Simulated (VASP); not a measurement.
# GaBiSe4: relaxation of cell and atoms with PBE

Crystal: GaBiSe4.

```
Ga Bi Se
1.0
     6.11508    0.00000    0.00000
    -3.05754    5.29582    0.00000
     0.00000    0.00000    4.99665
Ga Bi Se
1 1 4
Direct
  0.00000 0.00000 0.00000
  0.66667 0.33333 0.00000
  0.33333 0.66667 0.00000
  0.65958 0.82979 0.50000
  0.17021 0.82979 0.50000
  0.17021 0.34042 0.50000
```

The cell was generated, and may not be a known phase.

- Program: VASP 6.6.1
- Task: relaxation of cell and atoms
- Functional: PBE
- Potentials or basis: VASP PAW PBE potentials, release 64 (Ga_d, Bi_d, Se)
- Cutoff: 500 eV
- k mesh: 2 × 2 × 3
- Occupations: gaussian, width 0.15 eV
- Spin: no spin polarisation
- Dipole correction: no
- Further INCAR settings: ALGO = Normal; EDIFF = 1e-07; IBRION = 2; EDIFFG = -0.08; NSW = 36; ISIF = 3

| Property | Result |
| --- | --- |
| Relaxed volume | 22.76 Å³/atom |
| Relaxed cell | a = 5.639 Å, b = 5.639 Å, c = 4.960 Å, α = 90.00°, β = 90.00°, γ = 120.00° |
| Space group after relaxing (to 0.1 Å) | P-6m2 (No. 187) |
| Energy gained by relaxing | 127.9 meV/atom |
| Ionic steps | 5 |
| Pressure after relaxing | 0.4 GPa |
| Largest force after relaxing | 0.032 eV/Å |
| Band gap on the k mesh | zero (bands 26 and 27 overlap by 1.27 eV) |

Forces in eV/Å, atoms in the order of the input:
```
Ga   0.000  0.000  0.000
Bi   0.000  0.000  0.000
Se   0.000  0.000  0.000
Se   0.028  0.016  0.000
Se  -0.028  0.016  0.000
Se   0.000 -0.032  0.000
```

Stress tensor (GPa, compression positive):
```
0.53 0.00 0.00
0.00 0.53 0.00
0.00 0.00 0.09
```

Step by step:
```csv
step,energy change (eV),largest force (eV/Å),pressure (GPa),volume (Å³)
1,0.0000,0.1330,-6.46,161.81
2,-0.7144,0.5357,-0.08,137.56
3,-0.7166,0.5597,0.43,136.44
4,-0.7607,0.2340,0.34,136.54
5,-0.7675,0.0323,0.39,136.59
```

Final structure:
```
Ga Bi Se
1.0
     5.63870    0.00000    0.00000
    -2.81935    4.88325    0.00000
     0.00000    0.00000    4.96038
Ga Bi Se
1 1 4
Cartesian
  0.0000 0.0000 0.0000
  2.8193 1.6278 0.0000
  0.0000 3.2555 0.0000
  1.4227 4.0769 2.4802
  -1.4227 4.0769 2.4802
  0.0000 1.6127 2.4802
```

Levels at points of the mesh, in eV from the Fermi level:
| k point | band 22 | band 23 | band 24 | band 25 | band 26 | band 27 | band 28 | band 29 | band 30 | band 31 |
| --- | --- | --- | --- | --- | --- | --- | --- | --- | --- | --- |
| (0.00, 0.00, 0.00) | -2.42 | -1.64 | -1.64 | -1.13 | -0.43 | -0.43 | 0.92 | 2.04 | 2.80 | 2.80 |
| (0.50, 0.00, 0.00) | -2.14 | -1.98 | -1.75 | -1.39 | -0.40 | -0.20 | 0.79 | 1.64 | 1.77 | 2.88 |

Run time: 3.3 min on 1 thread of Intel Xeon 8481C (shared host), peak memory 0.29 GiB.

Caveat: the k points lie up to 0.64 Å⁻¹ apart in the final cell, too coarse for converged energies and pressures of a metal; the volume moved by over 15 % at a fixed basis, so the end points are rough; spin-orbit coupling is left out, which moves the levels of the heavy elements; the relaxation stopped at a loose force limit of 0.08 eV/Å, so its end isn't a converged minimum.
